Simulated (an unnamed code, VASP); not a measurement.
CdTeH2: VASP beside the unnamed code

The input INCAR:

```
SYSTEM = CdTeH2
PREC = Accurate
ENCUT = 400
EDIFF = 1E-6
ISMEAR = 0
SIGMA = 0.05
LREAL = .FALSE.
LASPH = .TRUE.
NELM = 120
ALGO = Normal
ISIF = 2
LWAVE = .FALSE.
LCHARG = .FALSE.
LDIPOL = .TRUE.
IDIPOL = 3
DIPOL = 0.5 0.5 0.275
GGA = PE
IVDW = 12
NBANDS = 18
GGA_COMPAT = .FALSE.
NELMDL = -8
```

Contents of KPOINTS:

```
regular mesh
0
G
  6 6 1
  0 0 0
```

Contents of POSCAR:

```
CdTeH2
1.0
    4.6795477151      0.0000000000      0.0000000000
   -2.3397738575      4.0526071995      0.0000000000
    0.0000000000      0.0000000000     18.5299487853
Cd Te H
1 1 2
Direct
    0.3333333333      0.6666666667      0.2444663414
    0.6666666667      0.3333333333      0.2158667596
   -0.0922245808      0.0922245808      0.3205593741
    0.0922245808     -0.0922245808      0.3205593741
```

Input for the unnamed code:

```yaml
crystal:
  lattice:
    - [4.6795477151, 0.0, 0.0]
    - [-2.3397738575, 4.0526071995, 0.0]
    - [0.0, 0.0, 18.5299487853]
  atoms:
    - { symbol: Cd, position: [0.3333333333, 0.6666666667, 0.2444663414] }
    - { symbol: Te, position: [0.6666666667, 0.3333333333, 0.2158667596] }
    - { symbol: H, position: [-0.0922245808, 0.0922245808, 0.3205593741] }
    - { symbol: H, position: [0.0922245808, -0.0922245808, 0.3205593741] }
basis:
  ecutwfc: 420
kpoints:
  mp_grid: { grid: [6, 6, 1] }
hamiltonian:
  xc: pbe
  pseudopotentials: { kind: paw, paw: { folder: soft_1 } }
  dispersion: d3bj
scf:
  occupations: { method: gaussian, width: 0.05 }
output:
  forces: true
  eigenvalues: true
  write_density: true
  write_potential: true
  elf: true
  volumetric_format: npy
efield:
  axis: 3
  dipole_correction: true
  ramp_width: 0.04
```

Alike in both runs: task single point; functional PBE; dispersion D3(BJ); k mesh 6 × 6 × 1; occupations gaussian, width 0.05 eV; no spin polarisation.

|  | VASP | unnamed code |
| --- | --- | --- |
| version | VASP 6.6.1 | unnamed code |
| potentials or method | VASP PAW PBE potentials, release 64 (Cd, Te, H), cutoff 400 eV | scalar-relativistic, plane waves, PAW |
| valence electrons in the cell | 20 | 38 |

|  | VASP | unnamed code | unnamed code less VASP |
| --- | --- | --- | --- |
| gap on the k mesh at the Fermi level (eV) | 1.49 | 1.49 | 0.000 |
| least direct gap on the mesh (eV) | 1.54 | 1.54 | +0.004 |
| rms of the force components (eV/Å) | 1.186 | 1.188 | +0.0023 |

Atom by atom the forces differ by 0.004 eV/Å (rms over components). VASP's potentials hold 20 valence electrons a cell and the unnamed code's 38, so a difference there can come from the potentials and not from the codes.

Spin-orbit coupling is off throughout.

Cost of the runs:

|  | VASP | unnamed code |
| --- | --- | --- |
| wall time | not given | 12 s |
| run on | 1 core | 1 thread |
| processor | Intel Xeon Platinum 8488C (Sapphire Rapids) | Intel Xeon Platinum 8259CL (Skylake/Cascade Lake) |
| launch command | `mpirun -np 1 vasp_std > vasp.out` | `dft run input.yaml --threads 1 --pin off --max-ram 3072MiB --backend cpu --events-out ev --progress --plain --runs-dir out` |

Each time is that of a single run on a shared host, so it is rough. A time includes anything else that the run computed. The unnamed code was a development build.
